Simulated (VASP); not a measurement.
Write the native input for VASP 6.6.1 that does the following.

```yaml
Task: single point
Functional: PBE
Dispersion: D3(BJ)
Potentials_or_basis: VASP PAW PBE potentials, release 64 (In_d, Sb, H)
Cutoff: 400 eV
k_mesh: 6 × 6 × 1
Occupations: gaussian, width 0.05 eV
Spin: no spin polarisation
Dipole_correction: yes
Further_INCAR_settings: ALGO = Normal; EDIFF = 1e-06; NBANDS = 18; NELMDL = -8
```

The structure of InSbH2 lies in POSCAR:

```
InSbH2
1.0
    4.6453219063      0.0000000000      0.0000000000
   -2.3226609532      4.0229667796      0.0000000000
    0.0000000000      0.0000000000     18.7745581424
In Sb H
1 1 2
Direct
    0.3333333333      0.6666666667      0.2543100139
    0.6666666667      0.3333333333      0.2130542817
    0.1858081463      0.5929044771      0.3294116482
   -0.1858081463      0.4070955229      0.3294116482
```

One way to write it, as run:

INCAR

```
PREC = Accurate
ENCUT = 400
EDIFF = 1E-6
ISMEAR = 0
SIGMA = 0.05
LREAL = F
LASPH = T
NELM = 120
ALGO = Normal
ISIF = 2
LWAVE = F
LCHARG = F
LDIPOL = T
IDIPOL = 3
DIPOL = 0.5 0.5 0.282
GGA = PE
IVDW = 12
NBANDS = 18
GGA_COMPAT = F
NELMDL = -8
```

KPOINTS

```
regular mesh
0
Gamma
  6 6 1
```

Potentials or basis: VASP PAW PBE potentials, release 64 (In_d, Sb, H).

Command:

```sh
$ cat potpaw_PBE.64/In_d/POTCAR potpaw_PBE.64/Sb/POTCAR potpaw_PBE.64/H/POTCAR > POTCAR
$ mpirun -np 1 vasp_std > vasp.out
```

It gave:

| Property | Result |
| --- | --- |
| Largest force | 4.057 eV/Å |
| Band gap on the k mesh | 0.65 eV (least direct gap 0.84 eV) |
| Dispersion energy per atom | -0.101 eV |

Caveat: spin-orbit coupling is left out, which moves the levels of the heavy elements.

It took 5 min on 1 thread of Intel Xeon 8259CL, on a shared host, peak memory 0.35 GiB.
